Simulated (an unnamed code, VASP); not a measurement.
Os: VASP beside the unnamed code

```
Os
1.0
     2.77008    0.00000    0.00000
    -1.38504    2.39896    0.00000
     0.00000    0.00000    4.37654
Os
2
Direct
  0.33333 0.66667 0.25000
  0.66667 0.33333 0.75000
```

Change from the starting cell: volume scaled by 1.04.

Alike in both runs: task single point; functional PBE; k mesh 15 × 15 × 9; occupations fermi-dirac, width 0.05 eV; no spin polarisation.

```csv
,VASP,unnamed code
version,VASP 6.6.1,unnamed code
potentials or method,"VASP PAW PBE potentials, release 64 (Os), cutoff 520 eV","all-electron LAPW, scalar-relativistic"
```

```csv
,VASP,unnamed code,unnamed code less VASP
pressure (GPa),-7.3,-7.0,+0.29
"traceless stress, the component that is largest in VASP (GPa)",-0.21,-0.13,+0.079
```

The unnamed code ran all-electron here, and VASP with PAW potentials.

Neither program's run includes spin-orbit coupling.

Cost of the runs:

|  | VASP | unnamed code |
| --- | --- | --- |
| wall time | not given | 77 s |
| run on | 1 core | 1 thread |
| processor | Intel Xeon Platinum 8259CL (Skylake/Cascade Lake) | Arm Neoverse V2 |
| launch command | `mpirun -np 1 vasp_std > vasp.out` | `dft run input.yaml --threads 1 --pin off --max-ram 3072MiB --backend cpu --events-out ev --progress --plain --runs-dir out` |

Each run was timed once on a shared host, so it is rough. A time includes anything else that the run computed. The unnamed code was a development build.
